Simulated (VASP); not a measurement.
# C3N (Pm-3m) in VASP: relaxation of cell and atoms with PBE

Aim: the relaxation of cell and atoms of C3N with PBE.

Everything below comes from runs of VASP 6.6.1. Logs are shortened: lines on timing, memory, paths and dates and some standing lists are left out, and cuts for length are marked.

## (1) The cell of the first run

The structure is cubic, space group Pm-3m (No. 221). The conventional cell has a = 3.115 Å, b = 3.115 Å, c = 3.115 Å, α = 90.00°, β = 90.00°, γ = 90.00°. Within 2.9 Å of C (site symmetry 4/mmm) lie 8 C at 2.20 Å and 4 N at 2.20 Å. N (site symmetry m-3m) has 12 C at 2.20 Å within 2.9 Å.

The cell was generated, and may not be a known phase.

## (2) Relaxation of cell and atoms, PBE

INCAR reads:

```
SYSTEM = C3N
  PREC = Accurate
  ENCUT = 600
  EDIFF = 1E-7
  ISMEAR = 0
  SIGMA = 0.1
  LREAL = .FALSE.
  LASPH = .TRUE.
  NELM = 60
  ALGO = Normal
  ISIF = 3
  LWAVE = .FALSE.
  LCHARG = .FALSE.
  GGA = PE
  IBRION = 2
  NSW = 100
  EDIFFG = -0.01
```

KPOINTS reads:

```
Automatic mesh
0
G
  14 14 14
  0 0 0
```

POSCAR reads:

```
C3N
1.0
    3.1149454231      0.0000000000      0.0000000000
    0.0000000000      3.1149454231      0.0000000000
    0.0000000000      0.0000000000      3.1149454231
C N
3 1
Direct
    0.0000000000      0.5000000000      0.5000000000
    0.5000000000      0.0000000000      0.5000000000
    0.5000000000      0.5000000000      0.0000000000
    0.0000000000      0.0000000000      0.0000000000
```

Potentials or basis: VASP PAW PBE potentials, release 64 (C, N).

Launch:

```sh
$ cat potpaw_PBE.64/C/POTCAR potpaw_PBE.64/N/POTCAR > POTCAR
$ mpirun -np 1 vasp_std > vasp.out
```

OUTCAR:

```text
SYSTEM = C3N
   PREC = Accurate
   ENCUT = 600
   EDIFF = 1E-7
   ISMEAR = 0
   LREAL = .FALSE.
   LASPH = .TRUE.
   NELM = 60
   ISIF = 3
   GGA = PE
   IBRION = 2
   NSW = 100
   EDIFFG = -0.01

 ion  position               nearest neighbor table
   1  0.000  0.500  0.500-
   2  0.500  0.000  0.500-
   3  0.500  0.500  0.000-
   4  0.000  0.000  0.000-

  LATTYP: Found a simple cubic cell.
 ALAT       =     3.1149454231

  Lattice vectors:

 A1 = (   3.1149454231,   0.0000000000,   0.0000000000)
 A2 = (   0.0000000000,   3.1149454231,   0.0000000000)
 A3 = (   0.0000000000,   0.0000000000,   3.1149454231)

Analysis of symmetry for initial positions (statically):
=====================================================================
 Subroutine PRICEL returns:
 Original cell was already a primitive cell.

 Routine SETGRP: Setting up the symmetry group for a
 simple cubic supercell.

 Subroutine GETGRP returns: Found 48 space group operations
 (whereof 48 operations were pure point group operations)
 out of a pool of 48 trial point group operations.

The static configuration has the point symmetry O_h .

Analysis of symmetry for dynamics (positions and initial velocities):
=====================================================================
 Subroutine PRICEL returns:
 Original cell was already a primitive cell.

 Routine SETGRP: Setting up the symmetry group for a
 simple cubic supercell.

 Subroutine GETGRP returns: Found 48 space group operations
 (whereof 48 operations were pure point group operations)
 out of a pool of 48 trial point group operations.

The dynamic configuration has the point symmetry O_h .

 Subroutine INISYM returns: Found 48 space group operations
 (whereof 48 operations are pure point group operations),
 and found     1 'primitive' translations

----------------------------------------------------------------------------------------

                                     Primitive cell

  volume of cell :      30.2240

  direct lattice vectors                    reciprocal lattice vectors
     3.114945423  0.000000000  0.000000000     0.321032912  0.000000000  0.000000000
     0.000000000  3.114945423  0.000000000     0.000000000  0.321032912  0.000000000
     0.000000000  0.000000000  3.114945423     0.000000000  0.000000000  0.321032912

  length of vectors
     3.114945423  3.114945423  3.114945423     0.321032912  0.321032912  0.321032912

  position of ions in fractional coordinates (direct lattice)
     0.000000000  0.500000000  0.500000000
     0.500000000  0.000000000  0.500000000
     0.500000000  0.500000000  0.000000000
     0.000000000  0.000000000  0.000000000

  ion indices of the primitive-cell ions
   primitive index   ion index
                 1           1
                 2           2
                 3           3
                 4           4

----------------------------------------------------------------------------------------

 KPOINTS: Automatic mesh

Automatic generation of k-mesh.
 Grid dimensions read from file:
 generate k-points for:   14   14   14

 Generating k-lattice:

  Cartesian coordinates                     Fractional coordinates (reciprocal lattice)
     0.022930922  0.000000000  0.000000000     0.071428571  0.000000000  0.000000000
     0.000000000  0.022930922  0.000000000     0.000000000  0.071428571  0.000000000
     0.000000000  0.000000000  0.022930922     0.000000000  0.000000000  0.071428571

  Length of vectors
     0.022930922  0.022930922  0.022930922

  Shift w.r.t. Gamma in fractional coordinates (k-lattice)
     0.000000000  0.000000000  0.000000000

 Subroutine IBZKPT returns following result:
 ===========================================

 Found    120 irreducible k-points:

 Following reciprocal coordinates:
            Coordinates               Weight
  0.000000  0.000000  0.000000      1.000000
  0.071429  0.000000  0.000000      6.000000
  0.142857  0.000000  0.000000      6.000000
  0.214286  0.000000  0.000000      6.000000
  0.285714  0.000000  0.000000      6.000000
  0.357143  0.000000  0.000000      6.000000
[... 16 lines left out ...]
  0.285714  0.214286  0.000000     24.000000
  0.357143  0.214286  0.000000     24.000000
 [... further k-points ...]
   k-points           NKPTS =    120   k-points in BZ     NKDIM =    120   number of bands    NBANDS=     12
   number of dos      NEDOS =    301   number of ions     NIONS =      4
   total plane-waves  NPLWV =  21952
   dimension x,y,z NGX =    28 NGY =   28 NGZ =   28
   dimension x,y,z NGXF=    56 NGYF=   56 NGZF=   56
   ions per type =               3   1
   NGX,Y,Z   is equivalent  to a cutoff of  14.94, 14.94, 14.94 a.u.
   NGXF,Y,Z  is equivalent  to a cutoff of  29.89, 29.89, 29.89 a.u.
 SYSTEM =  C3N
   PREC   = accura    normal or accurate (medium, high low for compatibility)
   ISTART =      0    job   : 0-new  1-cont  2-samecut
   ICHARG =      2    charge: 1-file 2-atom 10-const
   ISPIN  =      1    spin polarized calculation?
   LNONCOLLINEAR =      F non collinear calculations
   LSORBIT =      F    spin-orbit coupling
   LASPH  =      T    aspherical Exc in radial PAW
   ENCUT  =  600.0 eV  44.10 Ry    6.64 a.u.   6.22  6.22  6.22*2*pi/ulx,y,z
   NELM   =     60;   NELMIN=  2; NELMDL= -5     # of ELM steps
   EDIFF  = 0.1E-06   stopping-criterion for ELM
   LREAL  =      F    real-space projection
   EDIFFG = -.1E-01   stopping-criterion for IOM
   NSW    =    100    number of steps for IOM
   IBRION =      2    ionic relax: 0-MD 1-quasi-New 2-CG
   NFREE  =      1    steps in history (QN), initial steepest desc. (CG)
   ISIF   =      3    stress and relaxation
   ISYM   =      2    0-nonsym 1-usesym 2-fastsym
   POTIM  = 0.5000    time-step for ionic-motion
   TEBEG  =    0.0;   TEEND  =   0.0 temperature during run
   PSTRESS=    0.0 pullay stress
   NELECT =      17.0000    total number of electrons
   NUPDOWN=      -1.0000    fix difference up-down
   EMIN   =  10.00;   EMAX   =-10.00  energy-range for DOS
   EFERMI =   0.00;   METHOD = LEGACY
   ISMEAR =     0;   SIGMA  =   0.10  broadening in eV -4-tet -1-fermi 0-gaus
   EFERMI_NEDOS =   21; number of points for ismear=-14 and -15
   IALGO  =     38    algorithm
   IMIX   =      4    mixing-type and parameters
     AMIX     =   0.40;   BMIX     =  1.00
     AMIX_MAG =   1.60;   BMIX_MAG =  1.00
  volume/ion in A,a.u.               =       7.56        50.99
  Fermi-wavevector in a.u.,A,eV,Ry     =   1.351369  2.553718 24.846943  1.826199
  Thomas-Fermi vector in A             =   2.478797
   LORBIT       =      0    0 simple, 1 ext, 2 COOP (PROOUT), +10 PAW based schemes
   GGA     = PE    functional components
   LHFCALC =     F    Hartree Fock is set to
   AEXX    =    0.0000 exact exchange contribution
   IVDW    =     0    specifies the selected vdW correction
   LEPSILON=     F    determine dielectric tensor
   LRPA    =     F    only Hartree local field effects (RPA)
 conjugate gradient relaxation of ions
 non-spin polarized calculation
 Gauss-broadening in eV      SIGMA  =   0.10
  energy-cutoff  :      600.00
  volume of cell :       30.22
 maximum number of plane-waves:      1024
 NGX is ok and might be reduce to    28

--------------------------------------- Ionic step        1  -------------------------------------------

 number of electron      17.0000000 magnetization

 Free energy of the ion-electron system (eV)
  ---------------------------------------------------
  ext. energy  EPLUGINS =         0.00000000
  ---------------------------------------------------
  free energy    TOTEN  =       -18.04123504 eV

  energy without entropy =      -18.03140382  energy(sigma->0) =      -18.03631943

------------------------ aborting loop because EDIFF is reached ----------------------------------------

  FORCE on cell =-STRESS in cart. coord.  units (eV):
  Direction    XX          YY          ZZ          XY          YZ          ZX
  --------------------------------------------------------------------------------------
  -------------------------------------------------------------------------------------
  Total       -0.1637518     -0.1637518     -0.1637518     -0.0000000     -0.0000000     -0.0000000
  in kB       -8.6805097     -8.6805097     -8.6805097     -0.0000000     -0.0000000     -0.0000000
  external PRESSURE =      -8.6805097 kB  Pullay stress =       0.0000000 kB

 VOLUME and BASIS-vectors are now :
 -----------------------------------------------------------------------------
  energy-cutoff  :      600.00
  volume of cell :       30.22
      direct lattice vectors                 reciprocal lattice vectors
     3.114945423  0.000000000  0.000000000     0.321032912  0.000000000  0.000000000
     0.000000000  3.114945423  0.000000000     0.000000000  0.321032912  0.000000000
     0.000000000  0.000000000  3.114945423     0.000000000  0.000000000  0.321032912

 POSITION                                       TOTAL-FORCE (eV/Angst)
 -----------------------------------------------------------------------------------
      0.00000      1.55747      1.55747         0.000000      0.000000      0.000000
      1.55747      0.00000      1.55747         0.000000      0.000000      0.000000
      1.55747      1.55747      0.00000         0.000000      0.000000      0.000000
      0.00000      0.00000      0.00000         0.000000      0.000000      0.000000
 -----------------------------------------------------------------------------------
    total drift:                                0.000000      0.000000      0.000000

  FREE ENERGIE OF THE ION-ELECTRON SYSTEM (eV)
  ---------------------------------------------------
  free  energy   TOTEN  =       -18.0412350408 eV

  energy  without entropy=      -18.0314038230  energy(sigma->0) =      -18.03631943

--------------------------------------- Ionic step        2  -------------------------------------------

 number of electron      17.0000000 magnetization

 Free energy of the ion-electron system (eV)
  ---------------------------------------------------
  ext. energy  EPLUGINS =         0.00000000
  ---------------------------------------------------
  free energy    TOTEN  =       -18.04170697 eV

  energy without entropy =      -18.03188429  energy(sigma->0) =      -18.03679563

 E-fermi :   6.8596     XC(G=0): -12.5710

 val. band max:        6.8505087700   @ k =   0.2857   0.0000   0.0000
 cond. band min:       6.8727014982   @ k =   0.4286   0.2857   0.0000
 fundamental gap:      0.0221927282
 Fermi energy:         6.8596447701

 k-point     1 :       0.0000    0.0000    0.0000
  band No.  band energies     occupation
      1     -12.2095      2.00000
      2      -2.6955      2.00000
      3       0.2247      2.00000
      4       0.2247      2.00000
      5       0.2247      2.00000
      6       1.4239      2.00000
      7       1.4239      2.00000
      8       7.7637      0.00000
      9       7.7637      0.00000
     10       7.7637      0.00000
     11       9.1850      0.00000
     12       9.1850      0.00000

 k-point     2 :       0.0714    0.0000    0.0000
  band No.  band energies     occupation
      1     -12.1469      2.00000
      2      -2.9344      2.00000
      3      -0.3328      2.00000
      4       0.2892      2.00000
      5       0.2892      2.00000
      6       1.4609      2.00000
      7       2.2853      2.00000
      8       7.6489      0.00000
      9       7.6882      0.00000
     10       7.6882      0.00000
     11       9.0563      0.00000
     12       9.1125      0.00000
[... 316 lines left out ...]
 k-point    24 :       0.3571    0.2143    0.0000
  band No.  band energies     occupation
      1     -10.1803      2.00000
      2      -6.3611      2.00000
      3      -2.9263      2.00000
      4      -0.0540      2.00000
      5       2.3416      2.00000
      6       3.1584      2.00000
      7       4.6226      2.00000
      8       5.5560      2.00000
      9       6.7899      1.67585
     10       8.0280      0.00000
     11       8.3321      0.00000
     12       9.2931      0.00000

 [... further k-points ...]
[... 5 lines left out ...]
  --------------------------------------------------------------------------------------
  -------------------------------------------------------------------------------------
  Total        0.0045751      0.0045751      0.0045751     -0.0000000     -0.0000000      0.0000000
  in kB        0.2439672      0.2439672      0.2439672     -0.0000000     -0.0000000      0.0000000
  external PRESSURE =       0.2439672 kB  Pullay stress =       0.0000000 kB

 VOLUME and BASIS-vectors are now :
 -----------------------------------------------------------------------------
  energy-cutoff  :      600.00
  volume of cell :       30.05
      direct lattice vectors                 reciprocal lattice vectors
     3.108793547  0.000000000 -0.000000000     0.321668192  0.000000000 -0.000000000
    -0.000000000  3.108793547 -0.000000000     0.000000000  0.321668192  0.000000000
     0.000000000 -0.000000000  3.108793547     0.000000000  0.000000000  0.321668192

 POSITION                                       TOTAL-FORCE (eV/Angst)
 -----------------------------------------------------------------------------------
     -0.00000      1.55440      1.55440        -0.000000     -0.000000      0.000000
      1.55440     -0.00000      1.55440         0.000000     -0.000000      0.000000
      1.55440      1.55440     -0.00000         0.000000      0.000000      0.000000
      0.00000      0.00000      0.00000         0.000000      0.000000      0.000000
 -----------------------------------------------------------------------------------
    total drift:                                0.000000      0.000000      0.000000

  FREE ENERGIE OF THE ION-ELECTRON SYSTEM (eV)
  ---------------------------------------------------
  free  energy   TOTEN  =       -18.0417069698 eV

  energy  without entropy=      -18.0318842899  energy(sigma->0) =      -18.03679563

 reached required accuracy - stopping structural energy minimisation
```

It took 2 min on 1 thread of Intel Xeon (Emerald Rapids), shared host; peak memory 0.18 GiB.

Results:

- Free energy: -18.0417 eV
- Relaxed volume: 7.51 Å³/atom
- Relaxed cell: a = 3.109 Å, b = 3.109 Å, c = 3.109 Å, α = 90.00°, β = 90.00°, γ = 90.00°
- Space group after relaxing (to 0.1 Å): Pm-3m (No. 221)
- Energy gained by relaxing: 0.1 meV/atom
- Ionic steps: 2
- Pressure after relaxing: 0.0 GPa

Step by step:
| step | energy change (eV) | largest force (eV/Å) | pressure (GPa) | volume (Å³) |
| --- | --- | --- | --- | --- |
| 1 | 0.0000 | 0.0000 | -0.87 | 30.22 |
| 2 | -0.0005 | 0.0000 | 0.02 | 30.05 |

Final structure:
```xyz
4
Lattice="3.1088 0.0000 0.0000 0.0000 3.1088 0.0000 0.0000 0.0000 3.1088" Properties=species:S:1:pos:R:3 pbc="T T T"
C     0.0000    1.5544    1.5544
C     1.5544    0.0000    1.5544
C     1.5544    1.5544    0.0000
N     0.0000    0.0000    0.0000
```

Caveat: the highest band is partly filled, so the run has too few bands.
